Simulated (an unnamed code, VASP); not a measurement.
## Two plane-wave programs on Ba3B2

```
Ba B
1.0
    -2.02536    3.33489    7.24989
     2.02536   -3.33489    7.24989
     2.02536    3.33489   -7.24989
Ba B
3 2
Direct
  0.85486 0.35486 0.50000
  0.14514 0.64514 0.50000
  0.50000 0.50000 0.00000
  0.11692 0.00000 0.11692
  0.88308 0.00000 0.88308
```

Alike in both runs: functional PBE; k mesh 6 × 6 × 6; occupations gaussian, width 0.1 eV; no spin polarisation.

The unnamed code relaxed the structure, and its values are those at the end. VASP's run is a single point on that final structure, the one shown.

|  | VASP | unnamed code |
| --- | --- | --- |
| version | VASP 6.6.1 | unnamed code |
| potentials or method | VASP PAW PBE potentials, release 64 (Ba_sv, B) | scalar-relativistic, plane waves, PAW |
| plane-wave cutoff (eV) | 520 | 420 |
| valence electrons in the cell | 36 | 36 |

|  | VASP | unnamed code | unnamed code less VASP |
| --- | --- | --- | --- |
| gap on the k mesh at the Fermi level (eV) | none | none | - |
| pressure (GPa) | 0.3 | 0.0 | -0.37 |
| rms of the force components (eV/Å) | 0.038 | 0.003 | -0.0351 |

A gap of «none» marks a metal or a gap that the smearing closes.

Spin-orbit coupling is off throughout.

How long it took:

- unnamed code: 15 s of wall time on 1 thread of an AMD EPYC 9R45 (Zen 5), started by `dft run input.yaml --threads 1 --pin off --max-ram 2560MiB --backend cpu --events-out ev --progress --plain --runs-dir out`.

Each time is that of a single run on a shared host, so it is rough. The unnamed code's time covers its whole relaxation, of 4 steps. The unnamed code was a development build. These times show the scale of the cost.
